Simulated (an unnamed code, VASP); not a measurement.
## Sc3AlP in VASP and in the unnamed code

INCAR

```
PREC     = Accurate       # precision mode
ENCUT    = 600            # plane-wave cutoff, eV
EDIFF    = 1E-6           # SCF threshold, eV
ISMEAR   = 0              # smearing method
SIGMA    = 0.2            # smearing width, eV
LREAL    = False          # projectors in reciprocal space
LASPH    = True           # aspherical terms in the spheres
NELM     = 60             # most SCF steps
ALGO     = Normal         # electronic algorithm
ISIF     = 3              # what is computed and relaxed
LWAVE    = False          # write WAVECAR
LCHARG   = False          # write CHGCAR
GGA      = PE             # functional
IBRION   = 2              # ionic algorithm
NSW      = 80             # ionic steps
EDIFFG   = -0.025         # ionic threshold
```

File KPOINTS:

```
regular mesh
0
Gamma
  4 4 2
```

POSCAR

```
Sc3AlP
1.0
    4.8609100010      0.0236557750      0.0116725348
    0.0236557750      4.8119826917      0.0072318525
    0.0233450696      0.0144637050      9.7855385608
Sc Al P
6 2 2
Direct
    0.5007841653      0.0169597622     -0.0086450911
    0.4865237107     -0.0250110478      0.4994373788
   -0.0133487732      0.4813118938     -0.0127385020
    0.0436721824      0.5027596499      0.4958609794
   -0.0124745512     -0.0134377710      0.2621838250
   -0.0075593690      0.0207208039      0.7612869936
    0.4934407970      0.5166127373      0.2408947591
    0.5153979224      0.5201141129      0.7642447258
    0.0048282265     -0.0097502752     -0.0006625816
   -0.0112643108     -0.0102798659      0.4981375130
```

Input for the unnamed code:

```yaml
crystal:
  lattice:
    - [4.860910001, 0.023655775, 0.0116725348]
    - [0.023655775, 4.8119826917, 0.0072318525]
    - [0.0233450696, 0.014463705, 9.7855385608]
  atoms:
    - { symbol: Sc, position: [0.5007841653, 0.0169597622, -0.0086450911] }
    - { symbol: Sc, position: [0.4865237107, -0.0250110478, 0.4994373788] }
    - { symbol: Sc, position: [-0.0133487732, 0.4813118938, -0.012738502] }
    - { symbol: Sc, position: [0.0436721824, 0.5027596499, 0.4958609794] }
    - { symbol: Sc, position: [-0.0124745512, -0.013437771, 0.262183825] }
    - { symbol: Sc, position: [-0.007559369, 0.0207208039, 0.7612869936] }
    - { symbol: Al, position: [0.493440797, 0.5166127373, 0.2408947591] }
    - { symbol: Al, position: [0.5153979224, 0.5201141129, 0.7642447258] }
    - { symbol: P, position: [0.0048282265, -0.0097502752, -0.0006625816] }
    - { symbol: P, position: [-0.0112643108, -0.0102798659, 0.498137513] }
basis:
  ecutwfc: 420
kpoints:
  mp_grid: { grid: [4, 4, 2] }
hamiltonian:
  xc: pbe
scf:
  occupations: { method: gaussian, width: 0.2 }
  lower_state_search: "off"
output:
  forces: true
  stress: true
  eigenvalues: true
relax:
  adjacent_minimum: "off"
  f_tol: 0.025
  max_steps: 60
  cell: { stress_tol: 0.25 }
```

Change from the starting cell: cell x2, atoms moved at random (sigma 0.1 Å) and cell strained at random (1.5 %), then relaxed without symmetry.

Alike in both runs: task relaxation of cell and atoms; functional PBE; k mesh 4 × 4 × 2; occupations gaussian, width 0.2 eV; no spin polarisation.

```csv
,VASP,unnamed code
version,VASP 6.6.1,unnamed code
potentials or method,"VASP PAW PBE potentials, release 64 (Sc_sv, Al, P)","scalar-relativistic, plane waves, PAW"
plane-wave cutoff (eV),600,420
valence electrons in the cell,82,82
```

VASP gave:

- gap on the k mesh at the Fermi level, each at its own relaxed structure (eV): none
- relaxed volume (Å³/atom): 23.02
- relaxed length of the cell vector where the two differ most in proportion (Å): 4.865

Which values does the unnamed code return?

gap on the k mesh at the Fermi level, each at its own relaxed structure (eV): none; relaxed volume (Å³/atom): 22.98; relaxed length of the cell vector where the two differ most in proportion (Å): 4.861.

A gap of «none» marks a metal or a gap that the smearing closes.

Run times:

- unnamed code: 92 s of wall time on 1 thread of an Intel Xeon Platinum 8259CL (Skylake/Cascade Lake), started by `dft run input.yaml --threads 1 --pin off --max-ram 2560MiB --backend cpu --events-out ev --progress --plain --runs-dir out`.

Each run was timed once on a host shared with other jobs, which can slow it. The unnamed code's time covers its whole relaxation, of 4 steps. The unnamed code was a development build. These times show the scale of the cost.
